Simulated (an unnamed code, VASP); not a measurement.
## One calculation of Ge, two programs

```
Ge
1.0
     1.44826   -2.50869    0.00043
     1.44978    2.50923   -0.00018
    -0.00104   -0.00025    2.66547
Ge
1
Direct
  0.50000 0.50000 0.00000
```

Change from the starting cell: cell sheared at random, sigma 0.01, atoms nudged by 0.01 Å; relaxed back.

Alike in both runs: functional PBE; k mesh 14 × 14 × 12; occupations gaussian, width 0.15 eV; no spin polarisation.

The unnamed code relaxed the structure, and its values are those at the end. VASP's run is a single point on that final structure, the one shown.

```csv
,VASP,unnamed code
version,VASP 6.6.1,unnamed code
potentials or method,"VASP PAW PBE potentials, release 64 (Ge_d)","scalar-relativistic, plane waves, PAW"
plane-wave cutoff (eV),520,420
valence electrons in the cell,14,14
```

|  | VASP | unnamed code | unnamed code less VASP |
| --- | --- | --- | --- |
| gap on the k mesh at the Fermi level (eV) | none | none | - |
| pressure (GPa) | -0.2 | 0.0 | +0.20 |

A gap of «none» marks a metal or a gap that the smearing closes.

Cost of the runs:

|  | unnamed code | VASP |
| --- | --- | --- |
| wall time | 69 s | not given |
| run on | 1 thread | 1 core |
| processor | Arm Neoverse V2 | Intel Xeon 8259CL |
| launch command | `dft run input.yaml --threads 1 --pin off --max-ram 2560MiB --backend cpu --events-out ev --progress --plain --runs-dir out` | `mpirun -np 1 vasp_std > vasp.out` |

Each run was timed once on a shared host, so it is rough. The unnamed code's time covers its whole relaxation, of 5 steps. The unnamed code was a development build. These times show the scale of the cost.
